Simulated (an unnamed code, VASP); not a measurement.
## CaMo2P2 in VASP and in the unnamed code

The input POSCAR:

```
CaMo2P2
1.0
    0.0000000000      3.9174570000      0.0000000000
    3.9174570000      0.0000000000      0.0000000000
    1.9587280000      1.9587280000     -5.0733860000
P Mo Ca
2 2 1
Direct
    0.3643000000      0.3643000000      0.2714000000
    0.6357000000      0.6357000000      0.7286000000
    0.7500000000      0.2500000000      0.5000000000
    0.2500000000      0.7500000000      0.5000000000
    0.0000000000      0.0000000000      0.0000000000
```

File INCAR.step1:

```
SYSTEM = CaMo2P2
PREC     = Accurate       ! precision mode
ENCUT    = 520            ! plane-wave cutoff, eV
ISMEAR   = -1             ! smearing method
SIGMA    = 0.1            ! smearing width, eV
LREAL    = .False.        ! projectors in reciprocal space
LASPH    = .True.         ! aspherical terms in the spheres
NELM     = 80             ! most SCF steps
NBANDS   = 32             ! bands
GGA      = PE             ! functional
ALGO     = Normal         ! electronic algorithm
EDIFF    = 1E-4           ! SCF threshold, eV
LWAVE    = .True.         ! write WAVECAR
LCHARG   = .False.        ! write CHGCAR
```

File INCAR.step2:

```
SYSTEM = CaMo2P2
PREC     = Accurate       ! precision mode
ENCUT    = 520            ! plane-wave cutoff, eV
EDIFF    = 1E-6           ! SCF threshold, eV
ISMEAR   = -1             ! smearing method
SIGMA    = 0.1            ! smearing width, eV
LREAL    = .False.        ! projectors in reciprocal space
LASPH    = .True.         ! aspherical terms in the spheres
NELM     = 80             ! most SCF steps
ALGO     = Normal         ! electronic algorithm
ISIF     = 2              ! what is computed and relaxed
LWAVE    = .False.        ! write WAVECAR
LCHARG   = .False.        ! write CHGCAR
METAGGA  = R2SCAN         ! meta-GGA
LMIXTAU  = .True.       
NBANDS   = 32             ! bands
ISTART   = 1
```

The input KPOINTS:

```
Automatic mesh
0
Gamma
  9 9 9
  0 0 0
```

Input for the unnamed code:

```yaml
crystal:
  lattice:
    - [0.0, 3.917457, 0.0]
    - [3.917457, 0.0, 0.0]
    - [1.958728, 1.958728, -5.073386]
  atoms:
    - { symbol: P, position: [0.3643, 0.3643, 0.2714] }
    - { symbol: P, position: [0.6357, 0.6357, 0.7286] }
    - { symbol: Mo, position: [0.75, 0.25, 0.5] }
    - { symbol: Mo, position: [0.25, 0.75, 0.5] }
    - { symbol: Ca, position: [0.0, 0.0, 0.0] }
  symmetry: { tolerance: 0.0003 }
kpoints:
  mp_grid: { grid: [9, 9, 9], shift: [0, 0, 0] }
  band_path:
    path:
      - [0.0, 0.0, 0.0]
      - [0.5, 0.5, 0.5]
      - [0.5, 0.5, 0.25]
      - [0.0, 0.5, 0.0]
      - [0.0, 0.0, 0.0]
      - [0.0, 0.0, -0.5]
      - [0.0, 0.42547145, -0.28726428]
      - [0.0, 0.57452855, 0.28726428]
      - [0.0, 0.0, 0.0]
      - [0.5, 0.5, 0.5]
      - [0.42547145, 0.57452855, 0.5]
    npoints: 6
magnetization:
  spin_polarized: false
scf:
  occupations: { method: fermi_dirac }
  lower_state_search: "off"
  max_iter: 200
hamiltonian:
  pseudopotentials: { kind: paw }
  xc: r2scan
basis:
  ecutwfc: 500
  fft_grid_basis: typed
output:
  forces: true
  stress: true
  eigenvalues: true
  bader: true
  populations: true
  elf: true
  write_potential: true
  volumetric_format: npy
  dos:
    e_range: [-12, 8]
    de: 0.05
    projected: { site_lists: { Ca: [Ca], Mo: [Mo], P: [P] } }
checkpoint:
  read: saved_state
```

Alike in both runs: task single point; functional r2SCAN; k mesh 9 × 9 × 9; no spin polarisation.

|  | VASP | unnamed code |
| --- | --- | --- |
| version | VASP 6.6.1 | unnamed code |
| potentials or method | VASP PAW PBE potentials, release 64 (P, Mo_sv, Ca_sv) | PAW plane waves |
| plane-wave cutoff (eV) | 520 | 500 |
| occupations | fermi-dirac, width 0.1 eV | fermi-dirac |
| valence electrons in the cell | 48 | 48 |

The unnamed code gave:

| Property | Result |
| --- | --- |
| pressure (GPa) | 31.6 |
| traceless stress, the component that is largest in VASP (GPa) | -7.66 |
| rms of the force components (eV/Å) | 1.313 |

What did VASP give for the same quantities?

Pressure (GPa): 31.9; traceless stress, the component that is largest in VASP (GPa): -7.66; rms of the force components (eV/Å): 1.305.

VASP's potentials were made for PBE, not for r2SCAN. Atom by atom the forces differ by 0.008 eV/Å (rms over components). Both programs put the cell under a high pressure, so it lies far from rest at this level.
